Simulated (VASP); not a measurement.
Write the native input for VASP 6.6.1 that does the following.

```yaml
Task: single point
Functional: PBE
Potentials_or_basis: VASP PAW PBE potentials, release 64 (Al, H)
Cutoff: 520 eV
k_mesh: 6 × 6 × 1
Occupations: gaussian, width 0.1 eV
Spin: no spin polarisation
Dipole_correction: yes
Further_INCAR_settings: ALGO = Normal; EDIFF = 1e-06; NBANDS = 32
```

The structure of Al6H lies in POSCAR:

```
Al6H
1.0
    5.7143028096      0.0000000000      0.0000000000
   -2.8571514048      4.9487313980      0.0000000000
    0.0000000000      0.0000000000     22.6016424636
Al H
12 2
Direct
    0.3333333333      0.1666666667      0.1769782885
    0.3333333333      0.6666666667      0.1769782885
    0.8333333333      0.1666666667      0.1769782885
    0.8333333333      0.6666666667      0.1769782885
    0.1666666667      0.3333333333      0.2787817904
    0.1666666667      0.8333333333      0.2787817904
    0.6666666667      0.3333333333      0.2787817904
    0.6666666667      0.8333333333      0.2787817904
    0.0000000000      0.0000000000      0.3805759903
    0.0000000000      0.5000000000      0.3805759903
    0.5000000000      0.0000000000      0.3805759903
    0.5000000000      0.5000000000      0.3805759903
    0.1370922758      0.2741845515      0.4571191001
    0.3629077242      0.7258154485      0.4571191001
```

The input as run:

INCAR

```
ALGO = Normal ; DIPOL = 0.5 0.5 0.304
EDIFF = 1E-6 ; ENCUT = 520
GGA = PE ; IDIPOL = 3
ISIF = 2 ; ISMEAR = 0
LASPH = True ; LCHARG = False
LDIPOL = True ; LREAL = False
LWAVE = False ; NBANDS = 32
NELM = 100 ; PREC = Accurate
SIGMA = 0.1
```

KPOINTS

```
k-points
0
Gamma
  6 6 1
```

Potentials or basis: VASP PAW PBE potentials, release 64 (Al, H).

The run is started by

```console
$ cat potpaw_PBE.64/Al/POTCAR potpaw_PBE.64/H/POTCAR > POTCAR
$ mpirun -np 1 vasp_std > vasp.out
```

It gave:

```
Largest force          : 1.410 eV/Å
Band gap on the k mesh : zero (bands 19 and 20 overlap by 1.20 eV)
```

Wall time 5.3 min on 1 thread of AMD EPYC 9R45 96-Core Processor (Zen 5), on a shared host, peak memory 0.69 GiB.
